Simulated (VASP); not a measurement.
# BeS (P1) in VASP: single point with PBE

Aim: the single point of BeS with PBE.

All numbers are computed with VASP 6.6.1; they aren't measurements. Logs are shortened: lines on timing, memory, paths and dates and some standing lists are left out, and cuts for length are marked.

### 1 The cell of the first run

The typed cell holds 16 atoms: a = 6.885 Å, b = 6.885 Å, c = 6.885 Å, α = 60.00°, β = 60.00°, γ = 60.00°.

### 2 Single point, PBE

Contents of INCAR:

```
PREC = Accurate
ENCUT = 520
EDIFF = 1E-7
ISMEAR = -1
SIGMA = 0.026
LREAL = Auto
LASPH = True
NELM = 80
ALGO = Normal
ISIF = 2
LWAVE = False
LCHARG = False
GGA = PE
NBANDS = 46
```

Contents of KPOINTS:

```
regular mesh
0
Gamma
  2 2 2
```

Contents of POSCAR:

```
BeS
1.0
    0.0000000000      4.8686124607      4.8686124607
    4.8686124607      0.0000000000      4.8686124607
    4.8686124607      4.8686124607      0.0000000000
Be S
8 8
Direct
   -0.0090778431      0.0163698591     -0.0091170740
    0.0006042789      0.0003271979      0.5155468874
   -0.0109428508      0.4985729547     -0.0107590202
   -0.0048644250      0.4986190664      0.5031470506
    0.4948040164      0.0010575909      0.0008799222
    0.5203985777     -0.0108936582      0.4946438065
    0.4833266190      0.5101508941      0.0112588546
    0.4927520971      0.5097347591      0.5039735694
    0.1178823545      0.1168282554      0.1321198812
    0.1432433790      0.1179803290      0.6166168542
    0.1214341878      0.6390711984      0.1170873641
    0.1234973013      0.6207708098      0.6180583327
    0.6200981336      0.1285930037      0.1210888122
    0.6270072890      0.1242367317      0.6258938300
    0.6172930222      0.6308198742      0.1332998889
    0.6333992539      0.6157930055      0.6304152415
```

Potentials or basis: VASP PAW PBE potentials, release 64 (Be, S).

On the command line:

```
> cat potpaw_PBE.64/Be/POTCAR potpaw_PBE.64/S/POTCAR > POTCAR
> mpirun -np 1 vasp_std > vasp.out
```

OUTCAR:

```text
PREC = Accurate
   ENCUT = 520
   EDIFF = 1E-7
   ISMEAR = -1
   LREAL = Auto
   LASPH = True
   NELM = 80
   ISIF = 2
   GGA = PE

 ion  position               nearest neighbor table
   1  0.991  0.016  0.991-   9 2.08  13 2.09  10 2.11  11 2.12
   2  0.001  0.000  0.516-  10 2.04  14 2.10  12 2.14   9 2.16
   3  0.989  0.499  0.989-  12 2.09  15 2.10   9 2.15  11 2.25
   4  0.995  0.499  0.503-  16 2.03  12 2.05  10 2.14  11 2.17
   5  0.495  0.001  0.001-  15 2.08  13 2.10  14 2.11   9 2.12
   6  0.520  0.989  0.495-  14 2.10  16 2.10  13 2.11  10 2.12
[... 8 lines left out ...]
  15  0.617  0.631  0.133-   5 2.08   8 2.08   3 2.10   7 2.12
  16  0.633  0.616  0.630-   4 2.03   6 2.10   8 2.10   7 2.15

  LATTYP: Found a face centered cubic cell.
 ALAT       =     9.7372249214

  Lattice vectors:

 A1 = (   0.0000000000,   4.8686124607,   4.8686124607)
 A2 = (   4.8686124607,   0.0000000000,   4.8686124607)
 A3 = (   4.8686124607,   4.8686124607,   0.0000000000)

Analysis of symmetry for initial positions (statically):
=====================================================================
 Subroutine PRICEL returns:
 Original cell was already a primitive cell.

 Routine SETGRP: Setting up the symmetry group for a
 face centered cubic supercell.

 Subroutine GETGRP returns: Found  1 space group operations
 (whereof  1 operations were pure point group operations)
 out of a pool of 48 trial point group operations.

The static configuration has the point symmetry C_1 .

Analysis of symmetry for dynamics (positions and initial velocities):
=====================================================================
 Subroutine PRICEL returns:
 Original cell was already a primitive cell.

 Routine SETGRP: Setting up the symmetry group for a
 face centered cubic supercell.

 Subroutine GETGRP returns: Found  1 space group operations
 (whereof  1 operations were pure point group operations)
 out of a pool of 48 trial point group operations.

The dynamic configuration has the point symmetry C_1 .

 Subroutine INISYM returns: Found  1 space group operations
 (whereof  1 operations are pure point group operations),
 and found     1 'primitive' translations

----------------------------------------------------------------------------------------

                                     Primitive cell

  volume of cell :     230.8052

  direct lattice vectors                    reciprocal lattice vectors
     0.000000000  4.868612461  4.868612461    -0.102698665  0.102698665  0.102698665
     4.868612461  0.000000000  4.868612461     0.102698665 -0.102698665  0.102698665
     4.868612461  4.868612461  0.000000000     0.102698665  0.102698665 -0.102698665

  length of vectors
     6.885257772  6.885257772  6.885257772     0.177879306  0.177879306  0.177879306

  position of ions in fractional coordinates (direct lattice)
     0.990922157  0.016369859  0.990882926
     0.000604279  0.000327198  0.515546887
     0.989057149  0.498572955  0.989240980
     0.995135575  0.498619066  0.503147051
     0.494804016  0.001057591  0.000879922
     0.520398578  0.989106342  0.494643807
[... 8 lines left out ...]
     0.617293022  0.630819874  0.133299889
     0.633399254  0.615793006  0.630415242

  ion indices of the primitive-cell ions
   primitive index   ion index
                 1           1
                 2           2
                 3           3
                 4           4
                 5           5
                 6           6
[... 8 lines left out ...]
                15          15
                16          16

----------------------------------------------------------------------------------------

 KPOINTS: regular mesh

Automatic generation of k-mesh.
 Grid dimensions read from file:
 generate k-points for:    2    2    2

 Generating k-lattice:

  Cartesian coordinates                     Fractional coordinates (reciprocal lattice)
    -0.051349332  0.051349332  0.051349332     0.500000000  0.000000000  0.000000000
     0.051349332 -0.051349332  0.051349332     0.000000000  0.500000000  0.000000000
     0.051349332  0.051349332 -0.051349332     0.000000000  0.000000000  0.500000000

  Length of vectors
     0.088939653  0.088939653  0.088939653

  Shift w.r.t. Gamma in fractional coordinates (k-lattice)
     0.000000000  0.000000000  0.000000000

 Subroutine IBZKPT returns following result:
 ===========================================

 Found      8 irreducible k-points:

 Following reciprocal coordinates:
            Coordinates               Weight
  0.000000  0.000000  0.000000      1.000000
  0.500000  0.000000  0.000000      1.000000
  0.000000  0.500000  0.000000      1.000000
  0.000000  0.000000  0.500000      1.000000
  0.500000  0.500000  0.500000      1.000000
  0.500000  0.500000  0.000000      1.000000
  0.000000  0.500000  0.500000      1.000000
  0.500000  0.000000  0.500000      1.000000
   k-points           NKPTS =      8   k-points in BZ     NKDIM =      8   number of bands    NBANDS=     46
   number of dos      NEDOS =    301   number of ions     NIONS =     16
   total plane-waves  NPLWV = 157464
   dimension x,y,z NGX =    54 NGY =   54 NGZ =   54
   dimension x,y,z NGXF=   108 NGYF=  108 NGZF=  108
   ions per type =               8   8
   NGX,Y,Z   is equivalent  to a cutoff of  13.04, 13.04, 13.04 a.u.
   NGXF,Y,Z  is equivalent  to a cutoff of  26.08, 26.08, 26.08 a.u.
 SYSTEM =  unknown system
   PREC   = accura    normal or accurate (medium, high low for compatibility)
   ISTART =      0    job   : 0-new  1-cont  2-samecut
   ICHARG =      2    charge: 1-file 2-atom 10-const
   ISPIN  =      1    spin polarized calculation?
   LNONCOLLINEAR =      F non collinear calculations
   LSORBIT =      F    spin-orbit coupling
   LASPH  =      T    aspherical Exc in radial PAW
   ENCUT  =  520.0 eV  38.22 Ry    6.18 a.u.  12.80 12.80 12.80*2*pi/ulx,y,z
   NELM   =     80;   NELMIN=  2; NELMDL= -5     # of ELM steps
   EDIFF  = 0.1E-06   stopping-criterion for ELM
   LREAL  =      T    real-space projection
   EDIFFG = 0.1E-05   stopping-criterion for IOM
   NSW    =      0    number of steps for IOM
   IBRION =     -1    ionic relax: 0-MD 1-quasi-New 2-CG
   NFREE  =      0    steps in history (QN), initial steepest desc. (CG)
   ISIF   =      2    stress and relaxation
   ISYM   =      2    0-nonsym 1-usesym 2-fastsym
   POTIM  = 0.5000    time-step for ionic-motion
   TEBEG  =    0.0;   TEEND  =   0.0 temperature during run
   PSTRESS=    0.0 pullay stress
   NELECT =      64.0000    total number of electrons
   NUPDOWN=      -1.0000    fix difference up-down
   EMIN   =  10.00;   EMAX   =-10.00  energy-range for DOS
   EFERMI =   0.00;   METHOD = LEGACY
   ISMEAR =    -1;   SIGMA  =   0.03  broadening in eV -4-tet -1-fermi 0-gaus
   EFERMI_NEDOS =   21; number of points for ismear=-14 and -15
   IALGO  =     38    algorithm
   IMIX   =      4    mixing-type and parameters
     AMIX     =   0.40;   BMIX     =  1.00
     AMIX_MAG =   1.60;   BMIX_MAG =  1.00
  volume/ion in A,a.u.               =      14.43        97.35
  Fermi-wavevector in a.u.,A,eV,Ry     =   1.067545  2.017368 15.505918  1.139653
  Thomas-Fermi vector in A             =   2.203165
   LORBIT       =      0    0 simple, 1 ext, 2 COOP (PROOUT), +10 PAW based schemes
   GGA     = PE    functional components
   LHFCALC =     F    Hartree Fock is set to
   AEXX    =    0.0000 exact exchange contribution
   IVDW    =     0    specifies the selected vdW correction
   LEPSILON=     F    determine dielectric tensor
   LRPA    =     F    only Hartree local field effects (RPA)
 non-spin polarized calculation
  energy-cutoff  :      520.00
  volume of cell :      230.81
 maximum number of plane-waves:      6230
 NGX is ok and might be reduce to    54
   NGX = 25   NGY = 25   NGZ = 25

 number of electron      64.0000000 magnetization

 Free energy of the ion-electron system (eV)
  ---------------------------------------------------
  ext. energy  EPLUGINS =         0.00000000
  ---------------------------------------------------
  free energy    TOTEN  =       -79.39174324 eV

  energy without entropy =      -79.39174324  energy(sigma->0) =      -79.39174324

 E-fermi :   4.8038     XC(G=0):  -9.6762

 val. band max:        4.1945629517   @ k =   0.0000   0.0000   0.0000
 cond. band min:       7.0100314436   @ k =   0.0000   0.0000   0.0000
 fundamental gap:      2.8154684919
 Fermi energy:         4.8038254985

 k-point     1 :       0.0000    0.0000    0.0000
  band No.  band energies     occupation
      1      -9.5497      2.00000
      2      -8.0415      2.00000
      3      -8.0366      2.00000
      4      -7.9782      2.00000
      5      -7.8139      2.00000
      6      -7.4948      2.00000
[... 36 lines left out ...]
     43       9.7109      0.00000
     44       9.7636      0.00000

 k-point     2 :       0.5000    0.0000    0.0000
  band No.  band energies     occupation
      1      -8.9362      2.00000
      2      -8.8612      2.00000
      3      -7.8929      2.00000
      4      -7.8038      2.00000
      5      -7.7713      2.00000
      6      -7.6936      2.00000
[... 36 lines left out ...]
     43      10.7360      0.00000
     44      10.8050      0.00000

 k-point     3 :       0.0000    0.5000    0.0000
  band No.  band energies     occupation
      1      -8.9433      2.00000
      2      -8.8504      2.00000
      3      -7.8842      2.00000
      4      -7.8440      2.00000
      5      -7.7445      2.00000
      6      -7.6918      2.00000
[... 224 lines left out ...]
     43      11.6772      0.00000
     44      11.8066      0.00000

 k-point     8 :       0.5000    0.0000    0.5000
  band No.  band energies     occupation
      1      -8.7531      2.00000
      2      -8.6177      2.00000
      3      -8.1274      2.00000
      4      -8.1228      2.00000
      5      -8.0390      2.00000
      6      -7.8836      2.00000
[... 36 lines left out ...]
     43      11.8114      0.00000
     44      11.8316      0.00000
 [bands above 44 left out]

------------------------ aborting loop because EDIFF is reached ----------------------------------------

  FORCE on cell =-STRESS in cart. coord.  units (eV):
  Direction    XX          YY          ZZ          XY          YZ          ZX
  --------------------------------------------------------------------------------------
  -------------------------------------------------------------------------------------
  Total        1.6187623      1.6502348      1.8252623     -0.0165320      1.0898956     -0.2794750
  in kB       11.2369398     11.4554121     12.6703976     -0.1147600      7.5657134     -1.9400278
  external PRESSURE =      11.7875832 kB  Pullay stress =       0.0000000 kB

 VOLUME and BASIS-vectors are now :
 -----------------------------------------------------------------------------
  energy-cutoff  :      520.00
  volume of cell :      230.81
      direct lattice vectors                 reciprocal lattice vectors
     0.000000000  4.868612461  4.868612461    -0.102698665  0.102698665  0.102698665
     4.868612461  0.000000000  4.868612461     0.102698665 -0.102698665  0.102698665
     4.868612461  4.868612461  0.000000000     0.102698665  0.102698665 -0.102698665

 POSITION                                       TOTAL-FORCE (eV/Angst)
 -----------------------------------------------------------------------------------
      4.90392      9.64864      4.90411        -0.326063      0.378655     -0.177413
      2.51159      2.51294      0.00453        -0.610224     -0.568123     -0.211871
      7.24359      9.63157      7.24269         0.329582      0.800783      0.244032
      4.87721      7.29456      7.27251        -0.806065     -0.073854      0.370065
      0.00943      2.41329      2.41416         0.097407     -0.196921      0.013974
      7.22380      4.94185      7.34919         0.169990     -0.162752     -0.033556
[... 8 lines left out ...]
      3.72020      3.65435      6.07658        -0.438499     -0.109394     -0.042024
      6.06730      6.15302      6.08183         0.418016     -0.392914     -0.281005
 -----------------------------------------------------------------------------------
    total drift:                                0.003695      0.001734     -0.001605

  FREE ENERGIE OF THE ION-ELECTRON SYSTEM (eV)
  ---------------------------------------------------
  free  energy   TOTEN  =       -79.3917432364 eV

  energy  without entropy=      -79.3917432364  energy(sigma->0) =      -79.39174324
```

It took 2.7 min on 1 thread of AMD EPYC 7R43 (Zen 3), shared host; peak memory 0.34 GiB.

Results:

```yaml
Free_energy: -79.3917 eV
Pressure: 1.2 GPa
Largest_force: 0.966 eV/Å
Band_gap_on_the_k_mesh: 2.82 eV
```

Forces in eV/Å, atoms in the order of the input:
```
Be  -0.326  0.379 -0.177
Be  -0.610 -0.568 -0.212
Be   0.330  0.801  0.244
Be  -0.806 -0.074  0.370
Be   0.097 -0.197  0.014
Be   0.170 -0.163 -0.034
Be  -0.403  0.212  0.168
Be  -0.404  0.355 -0.200
S    0.434 -0.172  0.588
S    0.572 -0.106  0.035
S   -0.139 -0.301 -0.908
S    0.669  0.310  0.164
S    0.247  0.024  0.156
S    0.190  0.003  0.115
S   -0.438 -0.109 -0.042
S    0.418 -0.393 -0.281
```

Stress tensor (GPa, compression positive):
```
 1.12 -0.01 -0.19
-0.01  1.15  0.76
-0.19  0.76  1.27
```

Levels at points of the mesh, in eV from the valence-band top:
```
           k point  band 29  band 30  band 31  band 32  band 33  band 34  band 35  band 36
(0.00, 0.00, 0.00)    -0.93    -0.20    -0.07     0.00     2.82     3.03     3.11     4.69
(0.50, 0.00, 0.00)    -0.76    -0.69    -0.59    -0.52     4.39     4.55     4.58     4.64
(0.00, 0.50, 0.00)    -0.85    -0.78    -0.62    -0.56     4.40     4.44     4.57     4.62
(0.00, 0.00, 0.50)    -0.93    -0.69    -0.69    -0.46     4.39     4.45     4.51     4.64
(0.50, 0.50, 0.50)    -0.82    -0.72    -0.62    -0.55     4.39     4.55     4.57     4.64
(0.50, 0.50, 0.00)    -1.29    -1.19    -1.16    -1.06     4.30     4.33     5.62     5.65
(0.00, 0.50, 0.50)    -1.34    -1.15    -1.14    -1.04     4.28     4.34     5.58     5.63
(0.50, 0.00, 0.50)    -1.32    -1.27    -1.12    -0.96     4.29     4.32     5.59     5.64
```

Caveat: the k points lie up to 0.56 Å⁻¹ apart.
